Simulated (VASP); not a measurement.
# Ge (Fmmm) in VASP: notebook, part 2 of 2

VASP 6.6.1.

### 3 Single point, PBE

This run uses another cell than the first one, of 19.80 Å³/atom.

Input file INCAR:

```
SYSTEM = Ge
PREC = Accurate
ENCUT = 520
EDIFF = 1E-6
ISMEAR = -1
SIGMA = 0.05
LREAL = .FALSE.
LASPH = .TRUE.
NELM = 100
ALGO = Normal
ISIF = 2
LWAVE = .FALSE.
LCHARG = .TRUE.
GGA = PE
LELF = .TRUE.
LVHAR = .TRUE.
NBANDS = 36
```

Input file KPOINTS:

```
Automatic mesh
0
G
  7 7 7
  0 0 0
```

Input file POSCAR:

```
Ge
1.0
    0.0000000000      2.9048514179      5.1495445635
    2.6479180176      0.0000000000      5.1495445635
    2.6479180176      2.9048514179      0.0000000000
Ge
4
Direct
    0.7264900000      0.2735100000      0.7264900000
    0.2735100000      0.7264900000      0.2735100000
    0.2181330000      0.2181330000      0.7818670000
    0.7818670000      0.7818670000      0.2181330000
```

Potentials or basis: VASP PAW PBE potentials, release 64 (Ge_d).

The run is started by

```
> cat potpaw_PBE.64/Ge_d/POTCAR > POTCAR
> mpirun -np 1 vasp_std > vasp.out
```

OUTCAR:

```text
SYSTEM = Ge
   PREC = Accurate
   ENCUT = 520
   EDIFF = 1E-6
   ISMEAR = -1
   LREAL = .FALSE.
   LASPH = .TRUE.
   NELM = 100
   ISIF = 2
   GGA = PE

 ion  position               nearest neighbor table
   1  0.726  0.274  0.726-   2 2.63   2 2.66   2 2.66   3 2.75   4 2.75
   2  0.274  0.726  0.274-   1 2.63   1 2.66   1 2.66   3 2.75   4 2.75
   3  0.218  0.218  0.782-   4 2.73   4 2.73   1 2.75   2 2.75
   4  0.782  0.782  0.218-   3 2.73   3 2.73   1 2.75   2 2.75

  LATTYP: Found a face centered orthorhombic cell.
 ALAT       =     5.2958360352
 B/A-ratio  =     1.0970322339
 C/A-ratio  =     1.9447522655

  Lattice vectors:

 A1 = (   0.0000000000,   2.9048514179,   5.1495445635)
 A2 = (   2.6479180176,   0.0000000000,   5.1495445635)
 A3 = (   2.6479180176,   2.9048514179,   0.0000000000)

Analysis of symmetry for initial positions (statically):
=====================================================================
 Subroutine PRICEL returns:
 Original cell was already a primitive cell.

 Routine SETGRP: Setting up the symmetry group for a
 face centered orthorhombic supercell.

 Subroutine GETGRP returns: Found  8 space group operations
[... 172 lines left out ...]
 cond. band min:       6.0849977127   @ k =  -0.2857   0.1429  -0.0000
 fundamental gap:      0.0511399241
 Fermi energy:         6.0648862826

 k-point     1 :       0.0000    0.0000    0.0000
  band No.  band energies     occupation
      1     -18.6417      2.00000
      2     -18.5971      2.00000
      3     -18.5642      2.00000
      4     -18.5527      2.00000
      5     -18.5523      2.00000
      6     -18.5496      2.00000
[... 925 lines left out ...]
     35      12.5541      0.00000
     36      13.3375      0.00000

 [... further k-points ...]

------------------------ aborting loop because EDIFF is reached ----------------------------------------

  FORCE on cell =-STRESS in cart. coord.  units (eV):
  Direction    XX          YY          ZZ          XY          YZ          ZX
  --------------------------------------------------------------------------------------
  -------------------------------------------------------------------------------------
  Total       -0.9042460     -0.4332439     -0.5934425     -0.0000000      0.0000000      0.0000000
  in kB      -18.2881555     -8.7622524    -12.0022299     -0.0000000      0.0000000      0.0000000
  external PRESSURE =     -13.0175460 kB  Pullay stress =       0.0000000 kB

 VOLUME and BASIS-vectors are now :
 -----------------------------------------------------------------------------
  energy-cutoff  :      520.00
  volume of cell :       79.22
      direct lattice vectors                 reciprocal lattice vectors
     0.000000000  2.904851418  5.149544564    -0.188827598  0.172125843  0.097095965
     2.647918018  0.000000000  5.149544564     0.188827598 -0.172125843  0.097095965
     2.647918018  2.904851418  0.000000000     0.188827598  0.172125843 -0.097095965

 POSITION                                       TOTAL-FORCE (eV/Angst)
 -----------------------------------------------------------------------------------
      2.64792      4.22069      5.14954         0.000000     -0.047622      0.000000
      2.64792      1.58901      5.14954         0.000000      0.047622      0.000000
      2.64792      2.90485      2.24657         0.000000      0.000000      0.041842
      2.64792      2.90485      8.05252         0.000000      0.000000     -0.041842
 -----------------------------------------------------------------------------------
    total drift:                                0.000000      0.000000      0.000000

  FREE ENERGIE OF THE ION-ELECTRON SYSTEM (eV)
  ---------------------------------------------------
  free  energy   TOTEN  =       -17.1471893344 eV

  energy  without entropy=      -17.1348636109  energy(sigma->0) =      -17.14102647
```

OSZICAR:

```text
N       E                     dE             d eps       ncg     rms          rms(c)
DAV:   1     0.472748838474E+03    0.47275E+03   -0.27481E+04  5384   0.443E+03
DAV:   2     0.629764390062E+02   -0.40977E+03   -0.40004E+03  4608   0.789E+02
DAV:   3    -0.130390699710E+02   -0.76016E+02   -0.74957E+02  5028   0.200E+02
DAV:   4    -0.171005703569E+02   -0.40615E+01   -0.40280E+01  5420   0.535E+01
DAV:   5    -0.171822031783E+02   -0.81633E-01   -0.81583E-01  5156   0.841E+00    0.276E+00
DAV:   6    -0.171548263744E+02    0.27377E-01   -0.57510E-02  6912   0.539E+00    0.157E+00
DAV:   7    -0.171475579198E+02    0.72685E-02   -0.63713E-02  5828   0.382E+00    0.218E-01
DAV:   8    -0.171471523533E+02    0.40557E-03   -0.90792E-03  5176   0.225E+00    0.983E-02
DAV:   9    -0.171471189099E+02    0.33443E-04   -0.17702E-03  5888   0.147E+00    0.327E-02
DAV:  10    -0.171471846159E+02   -0.65706E-04   -0.62633E-04  5180   0.615E-01    0.182E-02
DAV:  11    -0.171471861127E+02   -0.14967E-05   -0.16725E-04  6016   0.399E-01    0.621E-03
DAV:  12    -0.171471889558E+02   -0.28432E-05   -0.28894E-05  6220   0.126E-01    0.163E-03
DAV:  13    -0.171471893344E+02   -0.37862E-06   -0.29597E-06  3828   0.407E-02
   1 F= -.17147189E+02 E0= -.17141026E+02  d E =-.123257E-01
```

stdout:

```text
POSCAR found type information on POSCAR Ge
 POSCAR found :  1 types and       4 ions
 scaLAPACK will be used
 LDA part: xc-table for (Slater+PW92), standard interpolation
 POSCAR, INCAR and KPOINTS ok, starting setup
 FFT: planning ... GRIDC
 FFT: planning ... GRID_SOFT
 FFT: planning ... GRID
 WAVECAR not read
 entering main loop
```

It took 4.8 min on 1 thread of Intel Xeon 6975P-C, shared host; peak memory 0.32 GiB.

What came out:

```
Free energy            : -17.1472 eV
Pressure               : -1.3 GPa
Largest force          : 0.048 eV/Å
Band gap on the k mesh : zero (bands 28 and 29 overlap by 2.68 eV)
```

Forces on the atoms (eV/Å):
```
Ge   0.000 -0.048  0.000
Ge   0.000  0.048  0.000
Ge   0.000  0.000  0.042
Ge   0.000  0.000 -0.042
```

Stress tensor (GPa, compression positive):
```
-1.83  0.00  0.00
 0.00 -0.88  0.00
 0.00  0.00 -1.20
```

Levels at points of the mesh, in eV from the Fermi level:
```
           k point  band 24  band 25  band 26  band 27  band 28  band 29  band 30  band 31  band 32  band 33
(0.00, 0.00, 0.00)    -3.82    -2.87    -2.23    -1.89    -1.73    -1.51     3.02     3.79     4.03     6.15
```

### 4 Single point, PBE

This run uses another cell than the first one, of 20.19 Å³/atom.

Input file INCAR:

```
PREC = Accurate
ENCUT = 520
EDIFF = 1E-6
ISMEAR = -1
SIGMA = 0.05
LREAL = False
LASPH = True
NELM = 100
ALGO = Normal
ISIF = 2
LWAVE = False
LCHARG = False
GGA = PE
NBANDS = 36
```

Input file KPOINTS:

```
Automatic mesh
0
Gamma
  7 7 7
```

Input file POSCAR:

```
Ge
1.0
    0.0000000000      2.9237146180      5.1829841015
    2.6651127723      0.0000000000      5.1829841015
    2.6651127723      2.9237146180      0.0000000000
Ge
4
Direct
    0.7264900000      0.2735100000      0.7264900000
    0.2735100000      0.7264900000      0.2735100000
    0.2181330000      0.2181330000      0.7818670000
    0.7818670000      0.7818670000      0.2181330000
```

The run is started by

```
> cat potpaw_PBE.64/Ge_d/POTCAR > POTCAR
> mpirun -np 1 vasp_std > vasp.out
```

Run time: 5.8 min. Hardware: 1 thread of Intel Xeon 6975P-C, shared host; peak memory 0.32 GiB.

It converged, with:

```yaml
Free_energy: -17.1303 eV
Pressure: -2.5 GPa
Largest_force: 0.050 eV/Å
Band_gap_on_the_k_mesh: zero (bands 28 and 29 overlap by 2.65 eV)
```

Forces on the atoms (eV/Å):
```
Ge   0.000 -0.050  0.000
Ge   0.000  0.050  0.000
Ge   0.000  0.000  0.028
Ge   0.000  0.000 -0.028
```

Stress tensor (GPa, compression positive):
```
-3.04  0.00  0.00
 0.00 -2.06  0.00
 0.00  0.00 -2.26
```

Levels at points of the mesh, in eV from the Fermi level:
| k point | band 25 | band 26 | band 27 | band 28 | band 29 | band 30 | band 31 | band 32 |
| --- | --- | --- | --- | --- | --- | --- | --- | --- |
| (0.00, 0.00, 0.00) | -2.89 | -2.17 | -1.83 | -1.68 | -1.46 | 3.06 | 3.83 | 3.97 |

### 5 Overview

```csv
cell,gap on the mesh (eV),pressure (GPa),largest force (eV/Å)
"a = 5.873, b = 5.752, c = 3.905 Å, angles 72.1, 68.7, 39.2°, 4 atoms",none,0.0,0.06
"a = 5.912, b = 5.790, c = 3.931 Å, angles 72.1, 68.7, 39.2°, 4 atoms",none,-1.3,0.05
"a = 5.951, b = 5.828, c = 3.956 Å, angles 72.1, 68.7, 39.2°, 4 atoms",none,-2.5,0.05
```

Alike in all rows: task single point; level PBE; potentials or basis VASP PAW PBE potentials, release 64 (Ge_d); no spin polarisation; k mesh 7 × 7 × 7; cutoff (eV) 520; smearing fermi-dirac 0.05 eV.

Total energies depend on the potentials used, so only differences within one code and one set of settings carry meaning.

The gap in the log of VASP goes by the Fermi energy; the results here count the filled bands.